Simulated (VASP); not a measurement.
The system is ZrO2, a slab with vacuum.

```
Zr O
1.0
     3.26611    0.00000    0.00000
    -1.63305    2.82853    0.00000
     0.00000    0.00000   29.28267
Zr O
1 2
Cartesian
  0.0000 0.0000 9.0000
  0.0000 1.8857 9.9548
  1.6331 0.9428 8.0452
```

Base run:

| Quantity | Value |
| --- | --- |
| Program | VASP 6.6.1 |
| Functional | PBE |
| Potentials or basis | VASP PAW PBE potentials, release 64 (Zr_sv, O) |
| Cutoff | 520 eV |
| k mesh | 6 × 6 × 1 |
| Occupations | gaussian, width 0.01 eV |
| Spin | no spin polarisation |

Its results: band gap on the k mesh 4.46 eV (least direct gap 4.75 eV); largest force 0.256 eV/Å.

Problem. The run is repeated on the same cell with these changes: k mesh from 6 × 6 × 1 to 4 × 4 × 1. What comes out?

Solution. Band gap on the k mesh 4.61 eV (least direct gap 4.74 eV); largest force 0.253 eV/Å.

Caveats: some runs use coarse meshes.

A k mesh can miss the band edges.

Cost: of two timed runs behind this (PBE single point; inputs of 3 atoms), the shorter needed 58 s of wall time and the longer 1.8 min, on one MPI rank of Intel Xeon (Emerald Rapids). Launch command: `mpirun -np 1 vasp_std > vasp.out`. The hosts were shared with other jobs, which can slow a run.
